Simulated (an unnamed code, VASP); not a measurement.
# Sn in VASP and in the unnamed code

```
Sn
1.0
     2.93317    0.00000    0.00000
     0.00000    2.93317    0.00000
     0.00000    0.00000    2.93317
Sn
1
Direct
  0.00000 0.00000 0.00000
```

Alike in both runs: task relaxation of cell and atoms; functional PBE; k mesh 14 × 14 × 14; occupations fermi-dirac, width 0.03 eV; no spin polarisation.

```csv
,VASP,unnamed code
version,VASP 6.6.1,unnamed code
potentials or method,"VASP PAW PBE potentials, release 64 (Sn_d)","PAW with the unnamed code's earlier generated frozen-core files (soft_1), scalar-relativistic"
plane-wave cutoff (eV),600,420
valence electrons in the cell,14,14
```

The unnamed code gave:

```
relaxed volume (Å³/atom)                                     : 29.43
relaxed cell length with the largest relative difference (Å) : 3.087
```

**Question.** Which values does VASP return?

**Answer.** Relaxed volume (Å³/atom): 29.39; relaxed cell length with the largest relative difference (Å): 3.086.

Noted on VASP's run: the volume moved by over 15 %.

Time and hardware:

- unnamed code: 8.9 s of wall time on 1 thread of an Arm Neoverse V1, started by `dft run input.yaml --threads 1 --pin off --max-ram 2048MiB --backend cpu --events-out ev --progress --plain --runs-dir out`.

Each time is that of a single run on a host shared with other jobs, which can slow it. The unnamed code's time covers its whole relaxation, of 5 steps. The unnamed code was a development build. These times show the scale of the cost.
